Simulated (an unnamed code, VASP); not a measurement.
## Two plane-wave programs on Nb2Te6Mo

INCAR

```
PREC = Accurate
ENCUT = 600
EDIFF = 1E-6
ISMEAR = 0
SIGMA = 0.1
LREAL = F
LASPH = T
NELM = 100
ALGO = Fast
ISIF = 3
LWAVE = F
LCHARG = F
GGA = PE
IBRION = 2
NSW = 100
EDIFFG = -0.01
```

KPOINTS

```
Automatic mesh
0
Gamma
  12 12 2
```

File POSCAR:

```
Nb2Te6Mo
1.0
    3.6185000717      0.0000000000      0.0000000000
   -1.8092500358      3.1337129857      0.0000000000
    0.0000000000      0.0000000000     22.8216904881
Nb Te Mo
2 6 1
Direct
    0.0000000000      0.0000000000      0.3322994873
    0.0000000000      0.0000000000      0.6677005127
    0.6666666667      0.3333333333      0.2501455117
    0.6666666667      0.3333333333      0.5854304402
    0.6666666667      0.3333333333      0.9206181159
    0.3333333333      0.6666666667      0.0793818841
    0.3333333333      0.6666666667      0.4145695598
    0.3333333333      0.6666666667      0.7498544883
    0.0000000000      0.0000000000      0.0000000000
```

Input for the unnamed code:

```yaml
crystal:
  lattice:
    - [3.6185000717, 0.0, 0.0]
    - [-1.8092500358, 3.1337129857, 0.0]
    - [0.0, 0.0, 22.8216904881]
  atoms:
    - { symbol: Nb, position: [0.0, 0.0, 0.3322994873] }
    - { symbol: Nb, position: [0.0, 0.0, 0.6677005127] }
    - { symbol: Te, position: [0.6666666667, 0.3333333333, 0.2501455117] }
    - { symbol: Te, position: [0.6666666667, 0.3333333333, 0.5854304402] }
    - { symbol: Te, position: [0.6666666667, 0.3333333333, 0.9206181159] }
    - { symbol: Te, position: [0.3333333333, 0.6666666667, 0.0793818841] }
    - { symbol: Te, position: [0.3333333333, 0.6666666667, 0.4145695598] }
    - { symbol: Te, position: [0.3333333333, 0.6666666667, 0.7498544883] }
    - { symbol: Mo, position: [0.0, 0.0, 0.0] }
basis:
  ecutwfc: 420
kpoints:
  mp_grid: { grid: [12, 12, 2] }
hamiltonian:
  xc: pbe
scf:
  occupations: { method: gaussian, width: 0.1 }
output:
  forces: true
  stress: true
  eigenvalues: true
relax:
  adjacent_minimum: "off"
  f_tol: 0.01
  max_steps: 80
  cell: { stress_tol: 0.05 }
```

Alike in both runs: task relaxation of cell and atoms; functional PBE; k mesh 12 × 12 × 2; occupations gaussian, width 0.1 eV; no spin polarisation.

|  | VASP | unnamed code |
| --- | --- | --- |
| version | VASP 6.6.1 | unnamed code |
| potentials or method | VASP PAW PBE potentials, release 64 (Nb_sv, Te, Mo_sv) | scalar-relativistic, plane waves, PAW |
| plane-wave cutoff (eV) | 600 | 420 |
| valence electrons in the cell | 76 | 136 |

VASP gave:

| Item | Value |
| --- | --- |
| gap on the k mesh at the Fermi level, each at its own relaxed structure (eV) | none |
| relaxed volume (Å³/atom) | 28.80 |
| relaxed length of the cell vector where the two differ most in proportion (Å) | 22.746 |

**Question.** Estimate the unnamed code's values.

**Answer.** gap on the k mesh at the Fermi level, each at its own relaxed structure (eV): none; relaxed volume (Å³/atom): 28.81; relaxed length of the cell vector where the two differ most in proportion (Å): 22.706.

A gap of «none» marks a metal or a gap that the smearing closes. VASP's potentials hold 76 valence electrons a cell and the unnamed code's 136, so a difference there can come from the potentials and not from the codes.

Spin-orbit coupling is off throughout.

Cost of the runs:

|  | unnamed code | VASP |
| --- | --- | --- |
| wall time | 12 min | not given |
| run on | 1 thread | 1 core |
| processor | Intel Xeon at 2.5 GHz (Skylake/Cascade Lake) | virtual AMD Turin |
| launch command | `dft run input.yaml --threads 1 --pin off --max-ram 2560MiB --backend cpu --events-out ev --progress --plain --runs-dir out` | `mpirun -np 1 vasp_std > vasp.out` |

Each run was timed once on a host shared with other jobs, which can slow it. The unnamed code's time covers its whole relaxation, of 7 steps. The unnamed code was a development build. These times show the scale of the cost.
